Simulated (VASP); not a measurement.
# SnTePbSe (an interface model) in VASP: single point with PBE

Aim: the single point of SnTePbSe (an interface model) with PBE.

Everything below comes from runs of VASP 6.6.1. Logs are shortened: lines on timing, memory, paths and dates and some standing lists are left out, and cuts for length are marked.

### 1 The cell of the first run

The cell holds layers of an interface, 16 atoms: a = 4.532 Å, b = 4.532 Å, c = 25.178 Å, α = 90.00°, β = 90.00°, γ = 90.00°.

### 2 Single point, PBE

INCAR

```
SYSTEM = SnTePbSe
ALGO = Normal ; EDIFF = 1E-6
ENCUT = 400 ; GGA = PE
GGA_COMPAT = .False. ; ISIF = 2
ISMEAR = 0 ; LASPH = .True.
LCHARG = .False. ; LREAL = .False.
LWAVE = .False. ; NBANDS = 94
NELM = 120 ; PREC = Accurate
SIGMA = 0.05
```

KPOINTS

```
k-points
0
Gamma
  6 6 1
  0 0 0
```

POSCAR

```
SnTePbSe
1.0
    4.5324296884      0.0000000000      0.0000000000
    0.0000000000      4.5324296884      0.0000000000
    0.0000000000      0.0000000000     25.1781540007
Pb Se Sn Te
4 4 4 4
Direct
    0.0000000000      0.0000000000     -0.0001055036
    0.5000000000      0.5000000000      0.1224358846
    0.0000000000      0.0000000000      0.2432942672
    0.5000000000      0.5000000000      0.3659068134
    0.5000000000      0.5000000000     -0.0036740128
    0.0000000000      0.0000000000      0.1234093656
    0.5000000000      0.5000000000      0.2425315799
    0.0000000000      0.0000000000      0.3696813594
    0.0000000000      0.0000000000      0.4864648082
    0.5000000000      0.5000000000      0.6220052361
    0.0000000000      0.0000000000      0.7436682017
    0.5000000000      0.5000000000      0.8790884019
    0.5000000000      0.5000000000      0.4931433987
    0.0000000000      0.0000000000      0.6190983627
    0.5000000000      0.5000000000      0.7469443500
    0.0000000000      0.0000000000      0.8728471290
```

Potentials or basis: VASP PAW PBE potentials, release 64 (Pb_d, Se, Sn_d, Te).

Command:

```console
$ cat potpaw_PBE.64/Pb_d/POTCAR potpaw_PBE.64/Se/POTCAR potpaw_PBE.64/Sn_d/POTCAR potpaw_PBE.64/Te/POTCAR > POTCAR
$ mpirun -np 1 vasp_std > vasp.out
```

OUTCAR:

```text
SYSTEM = SnTePbSe
   EDIFF = 1E-6
   ENCUT = 400
   GGA = PE
   ISIF = 2
   ISMEAR = 0
   LASPH = .True.
   LREAL = .False.
   NELM = 120
   PREC = Accurate

 ion  position               nearest neighbor table
   1  0.000  0.000  1.000-   6 3.11  16 3.20   5 3.21   5 3.21   5 3.21   5 3.21
   2  0.500  0.500  0.122-   7 3.02   5 3.18   6 3.21   6 3.21   6 3.21   6 3.21
   3  0.000  0.000  0.243-   6 3.02   8 3.18   7 3.20   7 3.20   7 3.20   7 3.20
   4  0.500  0.500  0.366-   7 3.11  13 3.20   8 3.21   8 3.21   8 3.21   8 3.21
   5  0.500  0.500  0.996-  12 2.95   2 3.18   1 3.21   1 3.21   1 3.21   1 3.21
   6  0.000  0.000  0.123-   3 3.02   1 3.11   2 3.21   2 3.21   2 3.21   2 3.21
[... 8 lines left out ...]
  15  0.500  0.500  0.747-  10 3.15  11 3.21  11 3.21  11 3.21  11 3.21  12 3.33
  16  0.000  0.000  0.873-   1 3.20  12 3.21  12 3.21  12 3.21  12 3.21  11 3.25

  LATTYP: Found a simple tetragonal cell.
 ALAT       =     4.5324296884
 C/A-ratio  =     5.5551118785

  Lattice vectors:

 A1 = (   4.5324296884,   0.0000000000,   0.0000000000)
 A2 = (   0.0000000000,   4.5324296884,   0.0000000000)
 A3 = (   0.0000000000,   0.0000000000,  25.1781540007)

Analysis of symmetry for initial positions (statically):
=====================================================================
 Subroutine PRICEL returns:
 Original cell was already a primitive cell.

 Routine SETGRP: Setting up the symmetry group for a
 simple tetragonal supercell.

 Subroutine GETGRP returns: Found  8 space group operations
 (whereof  8 operations were pure point group operations)
 out of a pool of 16 trial point group operations.

The static configuration has the point symmetry C_4v.

Analysis of symmetry for dynamics (positions and initial velocities):
=====================================================================
 Subroutine PRICEL returns:
 Original cell was already a primitive cell.

 Routine SETGRP: Setting up the symmetry group for a
 simple tetragonal supercell.

 Subroutine GETGRP returns: Found  8 space group operations
 (whereof  8 operations were pure point group operations)
 out of a pool of 16 trial point group operations.

The dynamic configuration has the point symmetry C_4v.

 Subroutine INISYM returns: Found  8 space group operations
 (whereof  8 operations are pure point group operations),
 and found     1 'primitive' translations

----------------------------------------------------------------------------------------

[... 112 lines left out ...]
   ISYM   =      2    0-nonsym 1-usesym 2-fastsym
   POTIM  = 0.5000    time-step for ionic-motion
   TEBEG  =    0.0;   TEEND  =   0.0 temperature during run
   PSTRESS=    0.0 pullay stress
   NELECT =     160.0000    total number of electrons
   NUPDOWN=      -1.0000    fix difference up-down
   EMIN   =  10.00;   EMAX   =-10.00  energy-range for DOS
   EFERMI =   0.00;   METHOD = LEGACY
   ISMEAR =     0;   SIGMA  =   0.05  broadening in eV -4-tet -1-fermi 0-gaus
   EFERMI_NEDOS =   21; number of points for ismear=-14 and -15
   IALGO  =     38    algorithm
   IMIX   =      4    mixing-type and parameters
     AMIX     =   0.40;   BMIX     =  1.00
     AMIX_MAG =   1.60;   BMIX_MAG =  1.00
  volume/ion in A,a.u.               =      32.33       218.15
  Fermi-wavevector in a.u.,A,eV,Ry     =   1.107183  2.092273 16.678764  1.225855
  Thomas-Fermi vector in A             =   2.243694
   LORBIT       =      0    0 simple, 1 ext, 2 COOP (PROOUT), +10 PAW based schemes
   GGA     = PE    functional components
   LHFCALC =     F    Hartree Fock is set to
   AEXX    =    0.0000 exact exchange contribution
   IVDW    =     0    specifies the selected vdW correction
   LEPSILON=     F    determine dielectric tensor
   LRPA    =     F    only Hartree local field effects (RPA)
 non-spin polarized calculation
 Gauss-broadening in eV      SIGMA  =   0.05
  energy-cutoff  :      400.00
  volume of cell :      517.23
 maximum number of plane-waves:      9515
 NGX is ok and might be reduce to    30
   NGX = 15   NGY = 15   NGZ = 83

 number of electron     160.0000080 magnetization

 Free energy of the ion-electron system (eV)
  ---------------------------------------------------
  ext. energy  EPLUGINS =         0.00000000
  ---------------------------------------------------
  free energy    TOTEN  =       -62.81144740 eV

  energy without entropy =      -62.81053864  energy(sigma->0) =      -62.81099302

 E-fermi :   5.3202     XC(G=0):  -9.1714

 val. band max:        5.2525195213   @ k =   0.5000   0.0000   0.0000
 cond. band min:       5.3860253724   @ k =   0.5000   0.0000   0.0000
 fundamental gap:      0.1335058511
 Fermi energy:         5.3201889582

 k-point     1 :       0.0000    0.0000    0.0000
  band No.  band energies     occupation
      1     -16.3964      2.00000
      2     -16.3920      2.00000
      3     -16.3862      2.00000
      4     -16.3853      2.00000
      5     -16.3823      2.00000
      6     -16.3823      2.00000
[... 939 lines left out ...]
     91       8.8593      0.00000
     92       8.8593      0.00000
 [bands above 92 left out]

------------------------ aborting loop because EDIFF is reached ----------------------------------------

  FORCE on cell =-STRESS in cart. coord.  units (eV):
  Direction    XX          YY          ZZ          XY          YZ          ZX
  --------------------------------------------------------------------------------------
  -------------------------------------------------------------------------------------
  Total       -5.8610924     -5.8610924      1.2420404      0.0000000      0.0000000      0.0000000
  in kB      -18.1552867    -18.1552867      3.8473375      0.0000000      0.0000000      0.0000000
  external PRESSURE =     -10.8210786 kB  Pullay stress =       0.0000000 kB

 VOLUME and BASIS-vectors are now :
 -----------------------------------------------------------------------------
  energy-cutoff  :      400.00
  volume of cell :      517.23
      direct lattice vectors                 reciprocal lattice vectors
     4.532429688  0.000000000  0.000000000     0.220632215  0.000000000  0.000000000
     0.000000000  4.532429688  0.000000000     0.000000000  0.220632215  0.000000000
     0.000000000  0.000000000 25.178154001     0.000000000  0.000000000  0.039716971

 POSITION                                       TOTAL-FORCE (eV/Angst)
 -----------------------------------------------------------------------------------
      0.00000      0.00000     25.17550         0.000000      0.000000     -0.002351
      2.26621      2.26621      3.08271         0.000000     -0.000000     -0.007315
      0.00000      0.00000      6.12570         0.000000      0.000000     -0.001120
      2.26621      2.26621      9.21286         0.000000      0.000000     -0.001818
      2.26621      2.26621     25.08565         0.000000      0.000000     -0.001550
      0.00000      0.00000      3.10722        -0.000000      0.000000      0.001881
[... 8 lines left out ...]
      2.26621      2.26621     18.80668         0.000000      0.000000      0.000991
      0.00000      0.00000     21.97668         0.000000      0.000000      0.012579
 -----------------------------------------------------------------------------------
    total drift:                                0.000000      0.000000     -0.000303

  FREE ENERGIE OF THE ION-ELECTRON SYSTEM (eV)
  ---------------------------------------------------
  free  energy   TOTEN  =       -62.8114473965 eV

  energy  without entropy=      -62.8105386376  energy(sigma->0) =      -62.81099302
```

OSZICAR:

```text
N       E                     dE             d eps       ncg     rms          rms(c)
DAV:   1     0.176399529307E+04    0.17640E+04   -0.59246E+04  1880   0.160E+03
DAV:   2     0.255740602332E+03   -0.15083E+04   -0.14744E+04  1896   0.469E+02
DAV:   3    -0.353195031858E+02   -0.29106E+03   -0.27737E+03  2244   0.219E+02
DAV:   4    -0.629418240975E+02   -0.27622E+02   -0.26894E+02  2232   0.634E+01
DAV:   5    -0.644587098029E+02   -0.15169E+01   -0.14966E+01  2824   0.151E+01    0.941E+00
DAV:   6    -0.627778595412E+02    0.16809E+01   -0.43651E+00  2442   0.693E+00    0.616E+00
DAV:   7    -0.628204336879E+02   -0.42574E-01   -0.15506E+00  2680   0.331E+00    0.221E+00
DAV:   8    -0.628180936305E+02    0.23401E-02   -0.23718E-01  2530   0.343E+00    0.726E-01
DAV:   9    -0.628108388774E+02    0.72548E-02   -0.10957E-01  2290   0.166E+00    0.308E-01
DAV:  10    -0.628106492523E+02    0.18963E-03   -0.23854E-02  2466   0.755E-01    0.242E-01
DAV:  11    -0.628111455381E+02   -0.49629E-03   -0.53508E-03  2554   0.292E-01    0.134E-01
DAV:  12    -0.628114537261E+02   -0.30819E-03   -0.12209E-03  2346   0.166E-01    0.653E-02
DAV:  13    -0.628114450044E+02    0.87216E-05   -0.32734E-04  2186   0.100E-01    0.339E-02
DAV:  14    -0.628114436283E+02    0.13761E-05   -0.97070E-05  2434   0.475E-02    0.187E-02
DAV:  15    -0.628114477930E+02   -0.41647E-05   -0.36955E-05  2034   0.229E-02    0.760E-03
DAV:  16    -0.628114473965E+02    0.39656E-06   -0.34450E-06  1784   0.125E-02
   1 F= -.62811447E+02 E0= -.62810993E+02  d E =-.908759E-03
```

stdout:

```text
POSCAR found type information on POSCAR PbSeSnTe
 POSCAR found :  4 types and      16 ions
 scaLAPACK will be used
 LDA part: xc-table for (Slater+PW92), standard interpolation
 POSCAR, INCAR and KPOINTS ok, starting setup
 FFT: planning ... GRIDC
 FFT: planning ... GRID_SOFT
 FFT: planning ... GRID
 WAVECAR not read
 entering main loop
```

Wall time 19 min (1 thread of Intel Xeon 8259CL, shared host); peak memory 0.55 GiB.

Results:

| Property | Result |
| --- | --- |
| Free energy | -62.8114 eV |
| Pressure | -1.1 GPa |
| Largest force | 0.018 eV/Å |
| Band gap on the k mesh | 0.13 eV |

Forces in eV/Å, atoms in the order of the input:
```
Pb   0.000  0.000 -0.002
Pb   0.000  0.000 -0.007
Pb   0.000  0.000 -0.001
Pb   0.000  0.000 -0.002
Se   0.000  0.000 -0.002
Se   0.000  0.000  0.002
Se   0.000  0.000  0.007
Se   0.000  0.000  0.000
Sn   0.000  0.000  0.018
Sn   0.000  0.000  0.013
Sn   0.000  0.000 -0.002
Sn   0.000  0.000 -0.008
Te   0.000  0.000 -0.018
Te   0.000  0.000 -0.011
Te   0.000  0.000  0.001
Te   0.000  0.000  0.013
```

Caveat: spin-orbit coupling is left out, which moves the levels of the heavy elements.
